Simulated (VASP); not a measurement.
C, 8 atoms in the cell. It takes space group Fmmm (No. 69, orthorhombic). Conventional cell: a = 2.397 Å, b = 4.149 Å, c = 6.816 Å, α = 90.00°, β = 90.00°, γ = 90.00°. Within 1.8 Å of C (site symmetry m2m) lie 3 C at 1.38 Å.  This cell differs from its parent crystal: biaxial strain in the a-b plane: -2.0 %.

* Program: VASP 6.6.1
* Task: single point
* Functional: LDA
* Potentials or basis: VASP PAW LDA potentials, release 64 (C)
* Cutoff: 520 eV
* k mesh: 14 × 8 × 6
* Occupations: gaussian, width 0.1 eV
* Spin: no spin polarisation
* Dipole correction: no
* Further INCAR settings: ALGO = Normal; EDIFF = 1e-07; NBANDS = 26

Potentials or basis: VASP PAW LDA potentials, release 64 (C).

Run with:

```sh
$ cat potpaw_LDA.64/C/POTCAR > POTCAR
$ mpirun -np 1 vasp_std > vasp.out
```

Hardware: 1 thread of Intel(R) Xeon(R) 6975P-C (Granite Rapids) (shared host).

Problem. Estimate the wall time of this run.

Solution. It took 100 s on 1 thread of Intel(R) Xeon(R) 6975P-C (Granite Rapids), with other jobs on the host, peak memory 0.28 GiB. Counts: scf iterations 13, k points 160.
